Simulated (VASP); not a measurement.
Set up this calculation in VASP 6.6.1, as the native input.

```yaml
Task: relaxation of cell and atoms
Functional: PBE
Potentials_or_basis: VASP PAW PBE potentials, release 64 (Ca_sv, Ta_pv)
Cutoff: 600 eV
k_mesh: 4 × 4 × 4
Occupations: gaussian, width 0.1 eV
Spin: no spin polarisation
Dipole_correction: no
Further_INCAR_settings: ALGO = Normal; EDIFF = 1e-06; IBRION = 2; EDIFFG = -0.04; NSW = 90; ISIF = 3
```

The structure of CaTa3 lies in POSCAR:

```
CaTa3
1.0
    4.2446593277      0.0000000000      0.0000000000
    0.0000000000      4.2446593277      0.0000000000
    0.0000000000      0.0000000000      4.2446593277
Ca Ta
1 3
Direct
    0.0000000000      0.0000000000      0.0000000000
    0.0000000000      0.5000000000      0.5000000000
    0.5000000000      0.0000000000      0.5000000000
    0.5000000000      0.5000000000      0.0000000000
```

The input as run:

INCAR

```
SYSTEM = CaTa3
PREC = Accurate ; ENCUT = 600
EDIFF = 1E-6 ; ISMEAR = 0
SIGMA = 0.1 ; LREAL = .False.
LASPH = .True. ; NELM = 100
ALGO = Normal ; ISIF = 3
LWAVE = .False. ; LCHARG = .False.
GGA = PE ; IBRION = 2
NSW = 90 ; EDIFFG = -0.04
```

KPOINTS

```
regular mesh
0
Gamma
  4 4 4
  0 0 0
```

Potentials or basis: VASP PAW PBE potentials, release 64 (Ca_sv, Ta_pv).

The run is started by

```console
$ cat potpaw_PBE.64/Ca_sv/POTCAR potpaw_PBE.64/Ta_pv/POTCAR > POTCAR
$ mpirun -np 1 vasp_std > vasp.out
```

Results of the run:

```json
{"Relaxed volume": "20.61 Å³/atom", "Relaxed cell": "a = 4.352 Å, b = 4.352 Å, c = 4.352 Å, α = 90.00°, β = 90.00°, γ = 90.00°", "Space group after relaxing (to 0.1 Å)": "Pm-3m (No. 221)", "Energy gained by relaxing": "43.5 meV/atom", "Ionic steps": "3", "Pressure after relaxing": "-0.2 GPa", "Band gap on the k mesh": "zero (an odd number of electrons rules out a gap without spin polarisation)"}
```

Caveat: the k points lie up to 0.36 Å⁻¹ apart in the final cell, too coarse for converged energies and pressures of a metal; spin-orbit coupling is left out, which moves the levels of the heavy elements.

It took 28 s on 1 thread of Intel(R) Xeon(R) 6975P-C (Granite Rapids) (shared host), peak memory 0.22 GiB.
